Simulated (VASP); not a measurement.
Wanted: the native input for a VASP 6.6.1 run.

* Task: single point
* Functional: LDA
* Potentials or basis: VASP PAW LDA potentials, release 64 (Zn, Se)
* Cutoff: 500 eV
* k mesh: 8 × 8 × 8
* Occupations: gaussian, width 0.02 eV
* Spin: no spin polarisation
* Dipole correction: no
* Further INCAR settings: ALGO = Normal; EDIFF = 1e-06; NBANDS = 16

The structure of ZnSe lies in POSCAR:

```
ZnSe
1.0
    0.0000000000      2.7836602985      2.7836602985
    2.7836602985      0.0000000000      2.7836602985
    2.7836602985      2.7836602985      0.0000000000
Zn Se
1 1
Direct
    0.0000000000      0.0000000000      0.0000000000
    0.2500000000      0.2500000000      0.2500000000
```

One way to write it, as run:

INCAR

```
SYSTEM = ZnSe
  PREC = Accurate
  ENCUT = 500
  EDIFF = 1E-6
  ISMEAR = 0
  SIGMA = 0.02
  LREAL = .FALSE.
  LASPH = .TRUE.
  NELM = 120
  ALGO = Normal
  ISIF = 2
  LWAVE = .FALSE.
  LCHARG = .TRUE.
  GGA = CA
  LELF = .TRUE.
  LVHAR = .TRUE.
  NBANDS = 16
  GGA_COMPAT = .FALSE.
```

KPOINTS

```
Automatic mesh
0
G
  8 8 8
  0 0 0
```

Potentials or basis: VASP PAW LDA potentials, release 64 (Zn, Se).

Run with:

```console
$ cat potpaw_LDA.64/Zn/POTCAR potpaw_LDA.64/Se/POTCAR > POTCAR
$ mpirun -np 1 vasp_std > vasp.out
```

Results of the run:

The pressure is 0.4 GPa and the band gap on the k mesh is 1.29 eV.

Run time: 43 s on 1 thread of Intel Xeon 8481C, with other jobs on the host, peak memory 0.15 GiB.
